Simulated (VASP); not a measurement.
Input of a VASP 6.6.1 run:

File INCAR:

```
PREC     = Accurate       # precision mode
ENCUT    = 600            # plane-wave cutoff, eV
EDIFF    = 1E-6           # SCF threshold, eV
ISMEAR   = 0              # smearing method
SIGMA    = 0.15           # smearing width, eV
LREAL    = False          # projectors in reciprocal space
LASPH    = True           # aspherical terms in the spheres
NELM     = 120            # most SCF steps
ALGO     = Normal         # electronic algorithm
ISIF     = 2              # what is computed and relaxed
LWAVE    = False          # write WAVECAR
LCHARG   = False          # write CHGCAR
GGA      = PE             # functional
NBANDS   = 31             # bands
GGA_COMPAT= False
```

File KPOINTS:

```
regular mesh
0
Gamma
  2 2 2
```

POSCAR

```
Be3ZnSe4
1.0
    5.3311747351      0.0000000000      0.0000000000
    0.0000000000      5.3311747351      0.0000000000
    0.0000000000      0.0000000000      5.3311747351
Be Zn Se
3 1 4
Direct
    0.0000000000      0.0000000000      0.5000000000
    0.0000000000      0.5000000000      0.0000000000
    0.5000000000      0.0000000000      0.0000000000
    0.5000000000      0.5000000000      0.5000000000
    0.7627931849      0.7627931849      0.2372068151
    0.7627931849      0.2372068151      0.7627931849
    0.2372068151      0.7627931849      0.7627931849
    0.2372068151      0.2372068151      0.2372068151
```

Potentials or basis: VASP PAW PBE potentials, release 64 (Be, Zn, Se).

Launch:

```bash
$ cat potpaw_PBE.64/Be/POTCAR potpaw_PBE.64/Zn/POTCAR potpaw_PBE.64/Se/POTCAR > POTCAR
$ mpirun -np 1 vasp_std > vasp.out
```

(1) Predict the pressure.

(2) Estimate the largest force.

(3) Predict the band gap on the k mesh.

Answers

(1) 0.1 GPa.

(2) 0.016 eV/Å.

(3) 2.74 eV.

Caveat: the k points lie up to 0.59 Å⁻¹ apart.

Run time: the PBE single point behind this (8 atoms in its input) took 31 s on one MPI rank of Intel Xeon 8259CL. The host was shared, so the time is rough.
